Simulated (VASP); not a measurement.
Input of a VASP 6.6.1 run:

The input POSCAR:

```
Al3GaN4
1.0
    5.0380821461      0.0000000000      0.0000900999
    0.0000000000      3.1249488270      0.0000000000
   -0.0031285167      0.0000000000      5.2480812294
Al Ga N
3 1 4
Direct
    0.4992533301      0.5000000000      0.1682337679
   -0.0005463214      0.5000000000      0.8341706170
   -0.0001465916      0.0000000000      0.3305357611
    0.4976102195      0.0000000000      0.6673543780
    0.1116045991      0.0000000000      0.6694394055
    0.1242230695      0.5000000000      0.1701885368
    0.6268523435      0.5000000000      0.8374636344
    0.6247483511      0.0000000000      0.3226148993
```

INCAR.step1

```
ALGO = Normal
EDIFF = 1E-4
ENCUT = 520
GGA = PE
ISMEAR = 0
LASPH = True
LCHARG = False
LREAL = False
LWAVE = True
NBANDS = 31
NELM = 60
PREC = Accurate
SIGMA = 0.02
```

The input INCAR.step2:

```
ALGO = Normal
EDIFF = 1E-7
ENCUT = 520
ISIF = 2
ISMEAR = 0
ISTART = 1
LASPH = True
LCHARG = False
LMIXTAU = True
LREAL = False
LWAVE = False
METAGGA = R2SCAN
NBANDS = 31
NELM = 60
PREC = Accurate
SIGMA = 0.02
```

The input KPOINTS:

```
k-points
0
Gamma
  6 8 4
```

Potentials or basis: VASP PAW PBE potentials, release 64 (Al, Ga_d, N).

Command:

```bash
$ cat potpaw_PBE.64/Al/POTCAR potpaw_PBE.64/Ga_d/POTCAR potpaw_PBE.64/N/POTCAR > POTCAR
$ cp INCAR.step1 INCAR
$ mpirun -np 1 vasp_std > vasp.out
$ cp INCAR.step2 INCAR
$ mpirun -np 1 vasp_std > vasp.out
```

**Question.** Predict the pressure.

**Answer.** 6.8 GPa.

**Question.** What does it give for the largest force?

**Answer.** 0.093 eV/Å.

Forces in eV/Å, atoms in the order of the input:
```
Al   0.002  0.000  0.001
Al  -0.005  0.000  0.002
Al  -0.002  0.000 -0.002
Ga   0.001  0.000 -0.005
N   -0.075  0.000  0.003
N    0.001  0.000  0.002
N    0.054  0.000  0.076
N    0.024  0.000 -0.076
```

Caveat: the stress differs along the axes, from 3 to 12 GPa; the PAW data sets were made with another functional, which shifts forces and pressure a little.

Time and hardware: the r2SCAN single point behind this (8 atoms in its input) took 19 min on one MPI rank of Intel Xeon 8259CL. The host was shared with other jobs.
